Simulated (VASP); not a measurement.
NaF: single point with r2SCAN

The system is NaF.

```
Na F
1.0
     3.90636    0.00000    0.00000
    -1.95318    3.38301    0.00000
     0.00000    0.00000    4.59645
Na F
2 2
Cartesian
  0.0000 2.2553 -0.2873
  1.9532 1.1277 2.0109
  0.0000 2.2553 2.0109
  1.9532 1.1277 4.3092
```

```
Program                : VASP 6.6.1
Task                   : single point
Functional             : r2SCAN
Potentials or basis    : VASP PAW PBE potentials, release 64 (Na_pv, F)
Cutoff                 : 520 eV
k mesh                 : 6 × 6 × 6
Occupations            : gaussian, width 0.01 eV
Spin                   : no spin polarisation
Dipole correction      : no
Further INCAR settings : ALGO = Normal; EDIFF = 1e-07; NBANDS = 22
```

```yaml
Pressure: -1.7 GPa
Band_gap_on_the_k_mesh: 6.26 eV
```

Stress tensor (GPa, compression positive):
```
-1.58  0.00  0.00
 0.00 -1.58  0.00
 0.00  0.00 -1.81
```

Levels at points of the mesh, in eV from the valence-band top:
| k point | band 12 | band 13 | band 14 | band 15 | band 16 | band 17 |
| --- | --- | --- | --- | --- | --- | --- |
| (0.00, 0.00, 0.00) | -0.29 | -0.29 | 0.00 | 6.26 | 13.47 | 13.61 |
| (0.50, 0.00, 0.00) | -0.57 | -0.34 | -0.17 | 9.21 | 11.20 | 13.31 |
| (0.00, 0.00, 0.50) | -0.44 | -0.44 | -0.44 | 8.51 | 8.51 | 17.20 |
| (0.50, 0.00, 0.50) | -0.46 | -0.25 | -0.25 | 10.32 | 10.32 | 13.24 |

It took 86 s on 1 thread of Intel(R) Xeon(R) 6975P-C (Granite Rapids), on a shared host, peak memory 0.19 GiB.

Caveat: the structure was generated, so it needn't be the stable form of NaF; the PAW data sets were made with another functional, which shifts forces and pressure a little. A k mesh can miss the band edges.
